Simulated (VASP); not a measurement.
CdH2O2: single point with r2SCAN

System: CdH2O2.

```
Cd H O
1.0
     3.51553    0.00000    0.00000
    -1.75776    3.04454    0.00000
     0.00000    0.00000    5.64298
Cd H O
1 2 2
Cartesian
  0.0000 0.0000 0.0000
  1.7578 1.0148 2.5581
  0.0000 2.0297 2.0849
  1.7578 1.0148 3.5257
  0.0000 2.0297 1.1172
```

```
Program             : VASP 6.6.1
Task                : single point
Functional          : r2SCAN
Potentials or basis : VASP PAW PBE potentials, release 64 (Cd, H, O)
Cutoff              : 580 eV
k mesh              : 5 × 5 × 3
Occupations         : gaussian, width 0.1 eV
Spin                : no spin polarisation
```

The largest force is 2.249 eV/Å. The band gap on the k mesh is zero (bands 13 and 14 overlap by 0.02 eV).

Forces in eV/Å, atoms in the order of the input:
```
Cd   0.000  0.000 -1.313
H    0.000  0.000  0.236
H    0.000  0.000  0.816
O    0.000  0.000  2.249
O    0.000  0.000 -1.988
```

Levels at points of the mesh, in eV from the Fermi level:
```tsv
k point	band 9	band 10	band 11	band 12	band 13	band 14	band 15	band 16	band 17	band 18
(0.00, 0.00, 0.00)	-4.82	-2.76	-2.76	-0.56	-0.09	-0.09	5.73	7.43	12.11	12.11
```

Wall time 120 s on 1 thread of Intel Xeon 8481C (shared host), peak memory 0.2 GiB.

Caveat: the k points lie up to 0.41 Å⁻¹ apart; the PAW data sets were made with another functional, which shifts forces and pressure a little.
